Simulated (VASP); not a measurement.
Here is a VASP 6.6.1 calculation.

INCAR

```
SYSTEM = TePb
PREC = Accurate
ENCUT = 500
EDIFF = 1E-6
ISMEAR = 0
SIGMA = 0.02
LREAL = .FALSE.
LASPH = .TRUE.
NELM = 120
ALGO = Normal
ISIF = 2
LWAVE = .FALSE.
LCHARG = .TRUE.
GGA = PE
LELF = .TRUE.
LVHAR = .TRUE.
NBANDS = 17
GGA_COMPAT = .FALSE.
```

Contents of KPOINTS:

```
Automatic mesh
0
G
  8 8 8
  0 0 0
```

POSCAR

```
TePb
1.0
    0.0000000000      3.2849854517      3.2849854517
    3.2849854517      0.0000000000      3.2849854517
    3.2849854517      3.2849854517      0.0000000000
Pb Te
1 1
Direct
    0.0000000000      0.0000000000      0.0000000000
    0.5000000000      0.5000000000      0.5000000000
```

Potentials or basis: VASP PAW PBE potentials, release 64 (Pb_d, Te).

The run is started by

```console
$ cat potpaw_PBE.64/Pb_d/POTCAR potpaw_PBE.64/Te/POTCAR > POTCAR
$ mpirun -np 1 vasp_std > vasp.out
```

Predict the pressure.

-0.1 GPa.

Estimate the band gap on the k mesh.

0.83 eV.

Caveat: spin-orbit coupling is left out, which moves the levels of the heavy elements. A k mesh can miss the band edges.

The PBE single point behind this (2 atoms in its input) took 56 s of wall time on one MPI rank of Intel Xeon 8481C. The host was shared, so the time is rough.
